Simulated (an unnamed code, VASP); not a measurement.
# Two plane-wave programs on Mg2Ge3N

```xyz
6
Lattice="3.2269 0.0000 0.0000 -1.6134 2.7946 0.0000 0.0000 0.0000 11.3257" Properties=species:S:1:pos:R:3 pbc="T T T"
Mg    1.6134    0.9315    3.5431
Mg    0.0000    1.8630    7.7826
Ge    1.6134    0.9315    9.9995
Ge    0.0000    1.8630    1.3262
Ge    0.0000    0.0000    5.6628
N     0.0000    0.0000    0.0000
```

Change from the starting cell: species swapped into the Li2AgF3 type (P-3m1, No. 164).

Alike in both runs: functional PBE; k mesh 6 × 6 × 2; occupations gaussian, width 0.1 eV; no spin polarisation.

The unnamed code relaxed the structure, and its values are those at the end. VASP's run is a single point on that final structure, the one shown.

```csv
,VASP,unnamed code
version,VASP 6.6.1,unnamed code
potentials or method,"VASP PAW PBE potentials, release 64 (Mg, Ge_d, N)","scalar-relativistic, plane waves, PAW"
plane-wave cutoff (eV),520,420
valence electrons in the cell,51,67
```

|  | VASP | unnamed code | unnamed code less VASP |
| --- | --- | --- | --- |
| gap on the k mesh at the Fermi level (eV) | none | none | - |
| pressure (GPa) | -0.1 | 0.0 | +0.05 |
| rms of the force components (eV/Å) | 0.010 | 0.001 | -0.0090 |

A gap of «none» marks a metal or a gap that the smearing closes. VASP's potentials hold 51 valence electrons a cell and the unnamed code's 67, so a difference there can come from the potentials and not from the codes.

The k mesh is coarse, so the values compare programs but aren't converged.

Cost of the runs:

- unnamed code: 113 s of wall time on 1 thread of an Intel Xeon at 2.5 GHz (Skylake/Cascade Lake), started by `dft run input.yaml --threads 1 --pin off --max-ram 2560MiB --backend cpu --events-out ev --progress --plain --runs-dir out`.

Each time is that of a single run on a shared host, so it is rough. The unnamed code's time covers its whole relaxation, of 15 steps. The unnamed code was a development build. These times show the scale of the cost.
